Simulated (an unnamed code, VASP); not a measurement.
**Two plane-wave programs on HfO2**

The input INCAR:

```
PREC = Accurate
ENCUT = 600
EDIFF = 1E-7
ISMEAR = 0
SIGMA = 0.1
LREAL = False
LASPH = True
NELM = 120
ALGO = Normal
ISIF = 3
LWAVE = False
LCHARG = False
GGA = RP
IBRION = 2
NSW = 100
EDIFFG = -0.05
GGA_COMPAT = False
NELMIN = 4
```

The input KPOINTS:

```
regular mesh
0
Gamma
  4 4 4
```

Contents of POSCAR:

```
HfO2
1.0
    5.2194633600      0.0000000000      0.0000000000
    0.0000000000      5.0047636900      0.0000000000
    0.0000000000      0.0000000000      5.0326850500
Hf O
4 8
Direct
    0.0330060000      0.2674791800      0.2414403500
    0.4669940000      0.2674791800      0.7414403500
    0.5330060000      0.7325208200      0.2414403500
    0.9669940000      0.7325208200      0.7414403500
    0.3678725500      0.0713546000      0.3792672600
    0.1321274500      0.0713546000      0.8792672600
    0.7339485200      0.4601169500      0.4922923900
    0.7660514800      0.4601169500      0.9922923900
    0.2660514800      0.5398830500      0.9922923900
    0.2339485200      0.5398830500      0.4922923900
    0.8678725500      0.9286454000      0.3792672600
    0.6321274500      0.9286454000      0.8792672600
```

Input for the unnamed code:

```yaml
crystal:
  lattice:
    - [5.21946336, 0.0, 0.0]
    - [0.0, 5.00476369, 0.0]
    - [0.0, 0.0, 5.03268505]
  atoms:
    - { symbol: Hf, position: [0.033006, 0.26747918, 0.24144035] }
    - { symbol: Hf, position: [0.466994, 0.26747918, 0.74144035] }
    - { symbol: Hf, position: [0.533006, 0.73252082, 0.24144035] }
    - { symbol: Hf, position: [0.966994, 0.73252082, 0.74144035] }
    - { symbol: O, position: [0.36787255, 0.0713546, 0.37926726] }
    - { symbol: O, position: [0.13212745, 0.0713546, 0.87926726] }
    - { symbol: O, position: [0.73394852, 0.46011695, 0.49229239] }
    - { symbol: O, position: [0.76605148, 0.46011695, 0.99229239] }
    - { symbol: O, position: [0.26605148, 0.53988305, 0.99229239] }
    - { symbol: O, position: [0.23394852, 0.53988305, 0.49229239] }
    - { symbol: O, position: [0.86787255, 0.9286454, 0.37926726] }
    - { symbol: O, position: [0.63212745, 0.9286454, 0.87926726] }
basis:
  ecutwfc: 420
kpoints:
  mp_grid: { grid: [4, 4, 4] }
hamiltonian:
  xc: rpbe
  pseudopotentials: { kind: paw, paw: { folder: soft_1 } }
scf:
  occupations: { method: gaussian, width: 0.1 }
output:
  forces: true
  stress: true
  eigenvalues: true
relax:
  adjacent_minimum: "off"
  f_tol: 0.05
  max_steps: 80
  cell: { stress_tol: 0.5 }
```

Alike in both runs: task relaxation of cell and atoms; functional RPBE; k mesh 4 × 4 × 4; occupations gaussian, width 0.1 eV; no spin polarisation.

```csv
,VASP,unnamed code
version,VASP 6.6.1,unnamed code
potentials or method,"VASP PAW PBE potentials, release 64 (Hf_pv, O)","scalar-relativistic, plane waves, PAW"
plane-wave cutoff (eV),600,420
valence electrons in the cell,88,152
```

The unnamed code gave:

| Property | Result |
| --- | --- |
| gap on the k mesh at the Fermi level, each at its own relaxed structure (eV) | 4.47 |
| relaxed volume (Å³/atom) | 11.70 |
| relaxed length of the cell vector where the two differ most in proportion (Å) | 5.141 |

Task: Which values does VASP return?

Result: gap on the k mesh at the Fermi level, each at its own relaxed structure (eV): 4.44; relaxed volume (Å³/atom): 11.49; relaxed length of the cell vector where the two differ most in proportion (Å): 5.108.

VASP's potentials were made for PBE, not for RPBE. VASP's potentials hold 88 valence electrons a cell and the unnamed code's 152, so a difference there can come from the potentials and not from the codes.

Neither program's run includes spin-orbit coupling.

How long it took:

|  | unnamed code | VASP |
| --- | --- | --- |
| wall time | 64 s | not given |
| run on | 8 threads | 1 core |
| processor | Intel Xeon Platinum 8259CL (Skylake/Cascade Lake) | Intel Xeon 8259CL |
| launch command | `dft run input.yaml --threads 8 --pin off --max-ram 22528MiB --backend cpu --events-out ev --progress --plain --runs-dir out` | `mpirun -np 1 vasp_std > vasp.out` |

Each time is that of a single run on a shared host, so it is rough. The unnamed code's time covers its whole relaxation, of 9 steps. The unnamed code was a development build.
